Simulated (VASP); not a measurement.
Set up this calculation in VASP 6.6.1, as the native input.

```
Task                   : single point
Functional             : PBEsol
Potentials or basis    : VASP PAW PBE potentials, release 64 (In_d, Se)
Cutoff                 : 520 eV
k mesh                 : 1 × 1 × 1
Occupations            : gaussian, width 0.1 eV
Spin                   : no spin polarisation
Dipole correction      : no
Further INCAR settings : ALGO = Normal; EDIFF = 1e-07; NBANDS = 30
```

The structure of In3Se lies in POSCAR:

```
In3Se
1.0
    4.7937309883     -0.0010392344      0.0035528640
   -0.0010392344      4.8027233654     -0.0167690621
    0.0035528640     -0.0167690621      4.7742928897
In Se
3 1
Direct
   -0.0016971394      0.5059387232      0.4904018631
    0.4916757581     -0.0037270354      0.4923255439
    0.4998088013      0.4980509728     -0.0035194149
   -0.0060098120     -0.0035348163     -0.0103759147
```

The input as run:

INCAR

```
  PREC = Accurate
  ENCUT = 520
  EDIFF = 1E-7
  ISMEAR = 0
  SIGMA = 0.1
  LREAL = F
  LASPH = T
  NELM = 100
  ALGO = Normal
  ISIF = 2
  LWAVE = F
  LCHARG = F
  GGA = PS
  NBANDS = 30
```

KPOINTS

```
Automatic mesh
0
Gamma
  1 1 1
```

Potentials or basis: VASP PAW PBE potentials, release 64 (In_d, Se).

Run with:

```bash
$ cat potpaw_PBE.64/In_d/POTCAR potpaw_PBE.64/Se/POTCAR > POTCAR
$ mpirun -np 1 vasp_gam > vasp.out
```

Results of the run:

* Pressure: 3.5 GPa
* Largest force: 0.152 eV/Å

Caveat: the k points lie up to 1.32 Å⁻¹ apart; the PAW data sets were made with another functional, which shifts forces and pressure a little.

Wall time 15 s on 1 thread of Intel(R) Xeon(R) Platinum 8259CL CPU @ 2.50GHz (Skylake/Cascade Lake), with other jobs on the host, peak memory 0.19 GiB.
